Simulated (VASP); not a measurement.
# CdMo (P4/mmm) in VASP: a series of runs

Runs on CdMo. Level: PBE. Tasks: single point, relaxation of cell and atoms.

Program: VASP 6.6.1. These are calculated values, not measurements. Logs are shortened: lines on timing, memory, paths and dates and some standing lists are left out, and cuts for length are marked.

## 1. The cell of the first run

Symmetry: P4/mmm, No. 123, tetragonal system. The conventional cell has a = 2.742 Å, b = 2.742 Å, c = 4.707 Å, α = 90.00°, β = 90.00°, γ = 90.00°. Cd (site symmetry 4/mmm) has 4 Cd at 2.74 Å and 8 Mo at 3.05 Å within 3.6 Å. Within 3.6 Å of Mo (site symmetry 4/mmm) lie 4 Mo at 2.74 Å and 8 Cd at 3.05 Å.

## 2. Single point, PBE

Contents of INCAR:

```
PREC = Accurate
ENCUT = 520
EDIFF = 1E-6
ISMEAR = 0
SIGMA = 0.1
LREAL = False
LASPH = True
NELM = 80
ALGO = Normal
ISIF = 2
LWAVE = False
LCHARG = True
GGA = PE
LELF = True
LVHAR = True
NBANDS = 20
```

Contents of KPOINTS:

```
regular mesh
0
Gamma
  6 6 4
```

Contents of POSCAR:

```
CdMo
1.0
    2.7415041911      0.0000000000      0.0000000000
    0.0000000000      2.7415041911      0.0000000000
    0.0000000000      0.0000000000      4.7070312395
Cd Mo
1 1
Direct
    0.5000000000      0.5000000000      0.5000000000
    0.0000000000      0.0000000000      0.0000000000
```

Potentials or basis: VASP PAW PBE potentials, release 64 (Cd, Mo_sv).

Started as:

```console
$ cat potpaw_PBE.64/Cd/POTCAR potpaw_PBE.64/Mo_sv/POTCAR > POTCAR
$ mpirun -np 1 vasp_std > vasp.out
```

OUTCAR:

```text
PREC = Accurate
   ENCUT = 520
   EDIFF = 1E-6
   ISMEAR = 0
   LREAL = False
   LASPH = True
   NELM = 80
   ISIF = 2
   GGA = PE

 ion  position               nearest neighbor table
   1  0.500  0.500  0.500-   2 3.05   2 3.05   2 3.05   2 3.05   2 3.05   2 3.05   2 3.05   2 3.05

   2  0.000  0.000  0.000-   1 3.05   1 3.05   1 3.05   1 3.05   1 3.05   1 3.05   1 3.05   1 3.05

  LATTYP: Found a simple tetragonal cell.
 ALAT       =     2.7415041911
 C/A-ratio  =     1.7169520495

  Lattice vectors:

 A1 = (   2.7415041911,   0.0000000000,   0.0000000000)
 A2 = (   0.0000000000,   2.7415041911,   0.0000000000)
 A3 = (   0.0000000000,   0.0000000000,   4.7070312395)

Analysis of symmetry for initial positions (statically):
=====================================================================
 Subroutine PRICEL returns:
 Original cell was already a primitive cell.

 Routine SETGRP: Setting up the symmetry group for a
 simple tetragonal supercell.

 Subroutine GETGRP returns: Found 16 space group operations
 (whereof 16 operations were pure point group operations)
 out of a pool of 16 trial point group operations.

The static configuration has the point symmetry D_4h.

Analysis of symmetry for dynamics (positions and initial velocities):
=====================================================================
 Subroutine PRICEL returns:
 Original cell was already a primitive cell.

 Routine SETGRP: Setting up the symmetry group for a
 simple tetragonal supercell.

 Subroutine GETGRP returns: Found 16 space group operations
 (whereof 16 operations were pure point group operations)
 out of a pool of 16 trial point group operations.

The dynamic configuration has the point symmetry D_4h.

 Subroutine INISYM returns: Found 16 space group operations
 (whereof 16 operations are pure point group operations),
 and found     1 'primitive' translations

----------------------------------------------------------------------------------------

                                     Primitive cell

  volume of cell :      35.3773

  direct lattice vectors                    reciprocal lattice vectors
     2.741504191  0.000000000  0.000000000     0.364763258  0.000000000  0.000000000
     0.000000000  2.741504191  0.000000000     0.000000000  0.364763258  0.000000000
     0.000000000  0.000000000  4.707031240     0.000000000  0.000000000  0.212448133

  length of vectors
[... 77 lines left out ...]
   LNONCOLLINEAR =      F non collinear calculations
   LSORBIT =      F    spin-orbit coupling
   LASPH  =      T    aspherical Exc in radial PAW
   ENCUT  =  520.0 eV  38.22 Ry    6.18 a.u.   5.10  5.10  8.75*2*pi/ulx,y,z
   NELM   =     80;   NELMIN=  2; NELMDL= -5     # of ELM steps
   EDIFF  = 0.1E-05   stopping-criterion for ELM
   LREAL  =      F    real-space projection
   EDIFFG = 0.1E-04   stopping-criterion for IOM
   NSW    =      0    number of steps for IOM
   IBRION =     -1    ionic relax: 0-MD 1-quasi-New 2-CG
   NFREE  =      0    steps in history (QN), initial steepest desc. (CG)
   ISIF   =      2    stress and relaxation
   ISYM   =      2    0-nonsym 1-usesym 2-fastsym
   POTIM  = 0.5000    time-step for ionic-motion
   TEBEG  =    0.0;   TEEND  =   0.0 temperature during run
   PSTRESS=    0.0 pullay stress
   NELECT =      26.0000    total number of electrons
   NUPDOWN=      -1.0000    fix difference up-down
   EMIN   =  10.00;   EMAX   =-10.00  energy-range for DOS
   EFERMI =   0.00;   METHOD = LEGACY
   ISMEAR =     0;   SIGMA  =   0.10  broadening in eV -4-tet -1-fermi 0-gaus
   EFERMI_NEDOS =   21; number of points for ismear=-14 and -15
   IALGO  =     38    algorithm
   IMIX   =      4    mixing-type and parameters
     AMIX     =   0.40;   BMIX     =  1.00
     AMIX_MAG =   1.60;   BMIX_MAG =  1.00
  volume/ion in A,a.u.               =      17.69       119.37
  Fermi-wavevector in a.u.,A,eV,Ry     =   1.477376  2.791835 29.696609  2.182639
  Thomas-Fermi vector in A             =   2.591787
   LORBIT       =      0    0 simple, 1 ext, 2 COOP (PROOUT), +10 PAW based schemes
   GGA     = PE    functional components
   LHFCALC =     F    Hartree Fock is set to
   AEXX    =    0.0000 exact exchange contribution
   IVDW    =     0    specifies the selected vdW correction
   LEPSILON=     F    determine dielectric tensor
   LRPA    =     F    only Hartree local field effects (RPA)
 non-spin polarized calculation
 Gauss-broadening in eV      SIGMA  =   0.10
  energy-cutoff  :      520.00
  volume of cell :       35.38
 maximum number of plane-waves:       968
   NGX = 11   NGY = 11   NGZ = 17

 number of electron      25.9999990 magnetization

 Free energy of the ion-electron system (eV)
  ---------------------------------------------------
  ext. energy  EPLUGINS =         0.00000000
  ---------------------------------------------------
  free energy    TOTEN  =       -10.74315469 eV

  energy without entropy =      -10.73603062  energy(sigma->0) =      -10.73959265

 E-fermi :   7.6263     XC(G=0): -12.4104

 val. band max:        7.6232577953   @ k =   0.1667   0.1667   0.5000
 cond. band min:       7.6821678204   @ k =   0.5000   0.1667   0.0000
 fundamental gap:      0.0589100251
 Fermi energy:         7.6263064750

 k-point     1 :       0.0000    0.0000    0.0000
  band No.  band energies     occupation
      1     -53.7387      2.00000
      2     -27.8245      2.00000
      3     -27.3170      2.00000
      4     -27.3170      2.00000
      5      -2.8594      2.00000
      6      -2.4392      2.00000
[... 541 lines left out ...]
     19      18.3417      0.00000
     20      19.9647      0.00000

 [... further k-points ...]

------------------------ aborting loop because EDIFF is reached ----------------------------------------

  FORCE on cell =-STRESS in cart. coord.  units (eV):
  Direction    XX          YY          ZZ          XY          YZ          ZX
  --------------------------------------------------------------------------------------
  -------------------------------------------------------------------------------------
  Total        0.1735246      0.1735246      0.1596175      0.0000000     -0.0000000     -0.0000000
  in kB        7.8586281      7.8586281      7.2287995      0.0000000     -0.0000000     -0.0000000
  external PRESSURE =       7.6486852 kB  Pullay stress =       0.0000000 kB

 VOLUME and BASIS-vectors are now :
 -----------------------------------------------------------------------------
  energy-cutoff  :      520.00
  volume of cell :       35.38
      direct lattice vectors                 reciprocal lattice vectors
     2.741504191  0.000000000  0.000000000     0.364763258  0.000000000  0.000000000
     0.000000000  2.741504191  0.000000000     0.000000000  0.364763258  0.000000000
     0.000000000  0.000000000  4.707031240     0.000000000  0.000000000  0.212448133

 POSITION                                       TOTAL-FORCE (eV/Angst)
 -----------------------------------------------------------------------------------
      1.37075      1.37075      2.35352         0.000000      0.000000      0.000000
      0.00000      0.00000      0.00000         0.000000      0.000000      0.000000
 -----------------------------------------------------------------------------------
    total drift:                               -0.000000      0.000000      0.000000

  FREE ENERGIE OF THE ION-ELECTRON SYSTEM (eV)
  ---------------------------------------------------
  free  energy   TOTEN  =       -10.7431546905 eV

  energy  without entropy=      -10.7360306194  energy(sigma->0) =      -10.73959265
```

OSZICAR:

```text
N       E                     dE             d eps       ncg     rms          rms(c)
DAV:   1     0.211935336466E+03    0.21194E+03   -0.14566E+04  1200   0.134E+03
DAV:   2    -0.623280274239E+01   -0.21817E+03   -0.21232E+03  1300   0.385E+02
DAV:   3    -0.113780929308E+02   -0.51453E+01   -0.51183E+01  1392   0.626E+01
DAV:   4    -0.113937547480E+02   -0.15662E-01   -0.15660E-01  1292   0.362E+00
DAV:   5    -0.113938324904E+02   -0.77742E-04   -0.77741E-04  1324   0.249E-01    0.108E+01
DAV:   6    -0.108304207827E+02    0.56341E+00   -0.10508E+00  1300   0.111E+01    0.546E+00
DAV:   7    -0.107493902119E+02    0.81031E-01   -0.18266E-01  1276   0.359E+00    0.250E+00
DAV:   8    -0.107433833560E+02    0.60069E-02   -0.25054E-02  1308   0.149E+00    0.339E-01
DAV:   9    -0.107431154986E+02    0.26786E-03   -0.12652E-03  1240   0.260E-01    0.144E-01
DAV:  10    -0.107431507641E+02   -0.35266E-04   -0.96209E-05  1340   0.101E-01    0.207E-02
DAV:  11    -0.107431547008E+02   -0.39367E-05   -0.57763E-06  1240   0.260E-02    0.142E-02
DAV:  12    -0.107431546905E+02    0.10210E-07   -0.64609E-07   708   0.591E-03
   1 F= -.10743155E+02 E0= -.10739593E+02  d E =-.712407E-02
```

stdout:

```text
POSCAR found type information on POSCAR CdMo
 POSCAR found :  2 types and       2 ions
 scaLAPACK will be used
 LDA part: xc-table for (Slater+PW92), standard interpolation
 POSCAR, INCAR and KPOINTS ok, starting setup
 FFT: planning ... GRIDC
 FFT: planning ... GRID_SOFT
 FFT: planning ... GRID
 WAVECAR not read
 entering main loop
```

Run time: 22 s. Hardware: 1 thread of Oxide Virtual Turin-like, shared host; peak memory 0.12 GiB.

What came out:

```yaml
Free_energy: -10.7432 eV
Pressure: 0.8 GPa
Band_gap_on_the_k_mesh: zero (bands 13 and 14 overlap by 0.60 eV)
```

Caveat: the k points lie up to 0.38 Å⁻¹ apart, too coarse for converged energies and pressures of a metal.

## 3. Single point, PBE

This run uses another cell than the first one, of 20.19 Å³/atom.

Contents of INCAR:

```
SYSTEM = CdMo
  ALGO = Normal
  EDIFF = 1E-6
  ENCUT = 520
  GGA = PE
  ISIF = 2
  ISMEAR = 0
  LASPH = .TRUE.
  LCHARG = .FALSE.
  LREAL = .FALSE.
  LWAVE = .FALSE.
  NBANDS = 20
  NELM = 60
  PREC = Accurate
  SIGMA = 0.1
```

Contents of KPOINTS:

```
k-points
0
G
  6 6 4
  0 0 0
```

Contents of POSCAR:

```
CdMo
1.0
    3.1349794584      0.0000000000      0.0000000000
    0.0000000000      3.1349794584      0.0000000000
    0.0000000000      0.0000000000      4.1090623616
Cd Mo
1 1
Direct
    0.5000000000      0.5000000000      0.5000000000
    0.0000000000      0.0000000000      0.0000000000
```

Potentials or basis: VASP PAW PBE potentials, release 64 (Cd, Mo_sv).

Started as:

```console
$ cat potpaw_PBE.64/Cd/POTCAR potpaw_PBE.64/Mo_sv/POTCAR > POTCAR
$ mpirun -np 1 vasp_std > vasp.out
```

Run time: 24 s. Hardware: 1 thread of Oxide Virtual Turin-like, shared host; peak memory 0.12 GiB.

It converged, with:

| Quantity | Value |
| --- | --- |
| Free energy | -10.0305 eV |
| Pressure | -13.5 GPa |
| Band gap on the k mesh | zero (bands 13 and 14 overlap by 0.98 eV) |

Stress tensor (GPa, compression positive):
```
-17.27   0.00   0.00
  0.00 -17.27   0.00
  0.00   0.00  -5.87
```

Levels at points of the mesh, in eV from the Fermi level:
| k point | band 11 | band 12 | band 13 | band 14 | band 15 | band 16 |
| --- | --- | --- | --- | --- | --- | --- |
| (0.00, 0.00, 0.00) | -2.11 | -1.84 | 0.81 | 0.81 | 1.44 | 1.68 |
| (0.50, 0.00, 0.00) | -3.13 | -2.07 | -1.72 | -0.12 | 0.76 | 3.17 |
| (0.50, 0.50, 0.00) | -0.40 | -0.40 | -0.19 | 0.42 | 0.42 | 2.48 |
| (0.00, 0.00, 0.50) | -4.78 | -2.25 | -0.13 | 0.11 | 0.11 | 1.39 |
| (0.50, 0.00, 0.50) | -1.82 | -1.22 | -0.50 | 0.26 | 0.82 | 0.85 |
| (0.50, 0.50, 0.50) | -2.60 | -2.60 | 0.77 | 2.46 | 2.48 | 5.23 |

Caveat: the k points lie up to 0.38 Å⁻¹ apart, too coarse for converged energies and pressures of a metal.

(Continued in part 2 of 2.)

The gap in the log of VASP goes by the Fermi energy; the results here count the filled bands.